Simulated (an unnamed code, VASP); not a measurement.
One calculation of SrCo3, two programs

```xyz
4
Lattice="3.9102 0.0000 0.0000 0.0000 3.9102 0.0000 0.0000 0.0000 3.9102" Properties=species:S:1:pos:R:3 pbc="T T T"
Sr    0.0000    0.0000    0.0000
Co    0.0000    1.9551    1.9551
Co    1.9551    1.9751    0.0000
Co    1.9551    0.0000    1.9551
```

Alike in both runs: task single point; functional PBEsol; k mesh 8 × 8 × 8; occupations gaussian, width 0.05 eV; collinear spin.

|  | VASP | unnamed code |
| --- | --- | --- |
| version | VASP 6.6.1 | unnamed code |
| potentials or method | VASP PAW PBE potentials, release 64 (Sr_sv, Co) | scalar-relativistic, plane waves, PAW |
| plane-wave cutoff (eV) | 520 | 420 |
| valence electrons in the cell | 37 | 61 |

|  | VASP | unnamed code | unnamed code less VASP |
| --- | --- | --- | --- |
| gap on the k mesh at the Fermi level (eV) | none | none | - |
| pressure (GPa) | 0.5 | 0.0 | -0.50 |
| rms of the force components (eV/Å) | 0.037 | 0.036 | -0.0014 |
| net moment per atom (μB) | 1.02 | 1.03 | +0.004 |
| size of the moment on the site where the two differ most (μB) | 0.11 | 0.09 | -0.026 |

VASP's potentials were made for PBE, not for PBEsol. Site moments also hang on the region over which each program counts them. Atom by atom the forces differ by 0.001 eV/Å (rms over components). A gap of «none» marks a metal or a gap that the smearing closes. VASP's potentials hold 37 valence electrons a cell and the unnamed code's 61, so a difference there can come from the potentials and not from the codes.
